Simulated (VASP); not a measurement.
# O (Pm-3m) in VASP: single point with LDA

Aim: the single point of O with LDA.

Everything below comes from runs of VASP 6.6.1. Logs are shortened: lines on timing, memory, paths and dates and some standing lists are left out, and cuts for length are marked.

## (1) The cell of the first run

Symmetry: Pm-3m, No. 221, cubic system. Conventional cell: a = 4.136 Å, b = 4.136 Å, c = 4.136 Å, α = 90.00°, β = 90.00°, γ = 90.00°. Within 3.9 Å of O (site symmetry 4/mmm) lie 8 O at 2.92 Å.

## (2) Single point, LDA

INCAR

```
SYSTEM = O
  PREC = Accurate
  ENCUT = 600
  EDIFF = 1E-6
  ISMEAR = 1
  SIGMA = 0.02
  LREAL = .FALSE.
  LASPH = .TRUE.
  NELM = 120
  ALGO = Normal
  ISIF = 2
  LWAVE = .FALSE.
  LCHARG = .FALSE.
  NBANDS = 16
  GGA_COMPAT = .FALSE.
```

KPOINTS

```
Automatic mesh
0
G
  6 6 6
  0 0 0
```

POSCAR

```
O
1.0
    4.1358400000      0.0000000000      0.0000000000
    0.0000000000      4.1358400000      0.0000000000
    0.0000000000      0.0000000000      4.1358400000
O
3
Direct
    0.5000000000      0.5000000000      0.0000000000
    0.5000000000      0.0000000000      0.5000000000
    0.0000000000      0.5000000000      0.5000000000
```

Potentials or basis: VASP PAW LDA potentials, release 64 (O).

Run with:

```bash
$ cat potpaw_LDA.64/O/POTCAR > POTCAR
$ mpirun -np 1 vasp_std > vasp.out
```

OUTCAR:

```text
SYSTEM = O
   PREC = Accurate
   ENCUT = 600
   EDIFF = 1E-6
   ISMEAR = 1
   LREAL = .FALSE.
   LASPH = .TRUE.
   NELM = 120
   ISIF = 2

 ion  position               nearest neighbor table
   1  0.500  0.500  0.000-
   2  0.500  0.000  0.500-
   3  0.000  0.500  0.500-

  LATTYP: Found a simple cubic cell.
 ALAT       =     4.1358400000

  Lattice vectors:

 A1 = (   4.1358400000,   0.0000000000,   0.0000000000)
 A2 = (   0.0000000000,   4.1358400000,   0.0000000000)
 A3 = (   0.0000000000,   0.0000000000,   4.1358400000)

Analysis of symmetry for initial positions (statically):
=====================================================================
 Subroutine PRICEL returns:
 Original cell was already a primitive cell.

 Routine SETGRP: Setting up the symmetry group for a
 simple cubic supercell.

 Subroutine GETGRP returns: Found 48 space group operations
 (whereof 48 operations were pure point group operations)
 out of a pool of 48 trial point group operations.

The static configuration has the point symmetry O_h .

Analysis of symmetry for dynamics (positions and initial velocities):
=====================================================================
 Subroutine PRICEL returns:
 Original cell was already a primitive cell.

 Routine SETGRP: Setting up the symmetry group for a
 simple cubic supercell.

 Subroutine GETGRP returns: Found 48 space group operations
 (whereof 48 operations were pure point group operations)
 out of a pool of 48 trial point group operations.

The dynamic configuration has the point symmetry O_h .

 Subroutine INISYM returns: Found 48 space group operations
 (whereof 48 operations are pure point group operations),
 and found     1 'primitive' translations

----------------------------------------------------------------------------------------

                                     Primitive cell

  volume of cell :      70.7443

  direct lattice vectors                    reciprocal lattice vectors
     4.135840000  0.000000000  0.000000000     0.241788851  0.000000000  0.000000000
     0.000000000  4.135840000  0.000000000     0.000000000  0.241788851  0.000000000
     0.000000000  0.000000000  4.135840000     0.000000000  0.000000000  0.241788851

  length of vectors
     4.135840000  4.135840000  4.135840000     0.241788851  0.241788851  0.241788851
[... 76 lines left out ...]
   ENCUT  =  600.0 eV  44.10 Ry    6.64 a.u.   8.26  8.26  8.26*2*pi/ulx,y,z
   NELM   =    120;   NELMIN=  2; NELMDL= -5     # of ELM steps
   EDIFF  = 0.1E-05   stopping-criterion for ELM
   LREAL  =      F    real-space projection
   EDIFFG = 0.1E-04   stopping-criterion for IOM
   NSW    =      0    number of steps for IOM
   IBRION =     -1    ionic relax: 0-MD 1-quasi-New 2-CG
   NFREE  =      0    steps in history (QN), initial steepest desc. (CG)
   ISIF   =      2    stress and relaxation
   ISYM   =      2    0-nonsym 1-usesym 2-fastsym
   POTIM  = 0.5000    time-step for ionic-motion
   TEBEG  =    0.0;   TEEND  =   0.0 temperature during run
   PSTRESS=    0.0 pullay stress
   NELECT =      18.0000    total number of electrons
   NUPDOWN=      -1.0000    fix difference up-down
   EMIN   =  10.00;   EMAX   =-10.00  energy-range for DOS
   EFERMI =   0.00;   METHOD = LEGACY
   ISMEAR =     1;   SIGMA  =   0.02  broadening in eV -4-tet -1-fermi 0-gaus
   EFERMI_NEDOS =   21; number of points for ismear=-14 and -15
   IALGO  =     38    algorithm
   IMIX   =      4    mixing-type and parameters
     AMIX     =   0.40;   BMIX     =  1.00
     AMIX_MAG =   1.60;   BMIX_MAG =  1.00
  volume/ion in A,a.u.               =      23.58       159.14
  Fermi-wavevector in a.u.,A,eV,Ry     =   1.037374  1.960352 14.641833  1.076144
  Thomas-Fermi vector in A             =   2.171809
   LORBIT       =      0    0 simple, 1 ext, 2 COOP (PROOUT), +10 PAW based schemes
   GGA     = CA    functional components
   LHFCALC =     F    Hartree Fock is set to
   AEXX    =    0.0000 exact exchange contribution
   IVDW    =     0    specifies the selected vdW correction
   LEPSILON=     F    determine dielectric tensor
   LRPA    =     F    only Hartree local field effects (RPA)
 non-spin polarized calculation
 Methfessel and Paxton  Order N= 1 SIGMA  =   0.02
  energy-cutoff  :      600.00
  volume of cell :       70.74
 maximum number of plane-waves:      2378
 NGX is ok and might be reduce to    36
   NGX = 17   NGY = 17   NGZ = 17

 number of electron      17.9999990 magnetization

 Free energy of the ion-electron system (eV)
  ---------------------------------------------------
  ext. energy  EPLUGINS =         0.00000000
  ---------------------------------------------------
  free energy    TOTEN  =        -4.08083270 eV

  energy without entropy =       -4.07981518  energy(sigma->0) =       -4.08049353

 E-fermi :  -6.1430     XC(G=0):  -7.3306

 val. band max:       -6.1615208810   @ k =   0.3333   0.3333   0.0000
 cond. band min:      -6.1417883396   @ k =   0.1667   0.1667   0.0000
 fundamental gap:      0.0197325415
 Fermi energy:        -6.1429726893

 k-point     1 :       0.0000    0.0000    0.0000
  band No.  band energies     occupation
      1     -21.6920      2.00000
      2     -20.8784      2.00000
      3     -20.8784      2.00000
      4      -7.4593      2.00000
      5      -7.4593      2.00000
      6      -7.4593      2.00000
[... 357 lines left out ...]
      3     -21.1271      2.00000
      4      -8.2486      2.00000
      5      -7.4034      2.00000
      6      -7.4034      2.00000
[... 8 lines left out ...]
     15       8.5752      0.00000
     16       8.5752      0.00000

------------------------ aborting loop because EDIFF is reached ----------------------------------------

  FORCE on cell =-STRESS in cart. coord.  units (eV):
  Direction    XX          YY          ZZ          XY          YZ          ZX
  --------------------------------------------------------------------------------------
  -------------------------------------------------------------------------------------
  Total       -6.1432388     -6.1432388     -6.1432388      0.0000000      0.0000000     -0.0000000
  in kB     -139.1287202   -139.1287202   -139.1287202      0.0000000      0.0000000     -0.0000000
  external PRESSURE =    -139.1287202 kB  Pullay stress =       0.0000000 kB

 VOLUME and BASIS-vectors are now :
 -----------------------------------------------------------------------------
  energy-cutoff  :      600.00
  volume of cell :       70.74
      direct lattice vectors                 reciprocal lattice vectors
     4.135840000  0.000000000  0.000000000     0.241788851  0.000000000  0.000000000
     0.000000000  4.135840000  0.000000000     0.000000000  0.241788851  0.000000000
     0.000000000  0.000000000  4.135840000     0.000000000  0.000000000  0.241788851

 POSITION                                       TOTAL-FORCE (eV/Angst)
 -----------------------------------------------------------------------------------
      2.06792      2.06792      0.00000         0.000000      0.000000      0.000000
      2.06792      0.00000      2.06792         0.000000      0.000000      0.000000
      0.00000      2.06792      2.06792         0.000000      0.000000      0.000000
 -----------------------------------------------------------------------------------
    total drift:                                0.000000      0.000000      0.000000

  FREE ENERGIE OF THE ION-ELECTRON SYSTEM (eV)
  ---------------------------------------------------
  free  energy   TOTEN  =        -4.0808326990 eV

  energy  without entropy=       -4.0798151842  energy(sigma->0) =       -4.08049353
```

stdout:

```text
POSCAR found type information on POSCAR O
 POSCAR found :  1 types and       3 ions
 scaLAPACK will be used
 LDA part: xc-table for (Slater(with rela. corr.)+CA(PZ))
 , standard interpolation
 POSCAR, INCAR and KPOINTS ok, starting setup
 FFT: planning ... GRIDC
 FFT: planning ... GRID_SOFT
 FFT: planning ... GRID
 WAVECAR not read
 entering main loop
```

Wall time 24 s (1 thread of Intel Xeon 6975P-C (Granite Rapids), shared host); peak memory 0.16 GiB.

Results:

```
Free energy            : -4.0808 eV
Pressure               : -13.9 GPa
Band gap on the k mesh : zero (bands 9 and 10 overlap by 0.61 eV)
```

Caveat: the cell stands under tension; the nearest neighbours stand farther apart than a usual bond.
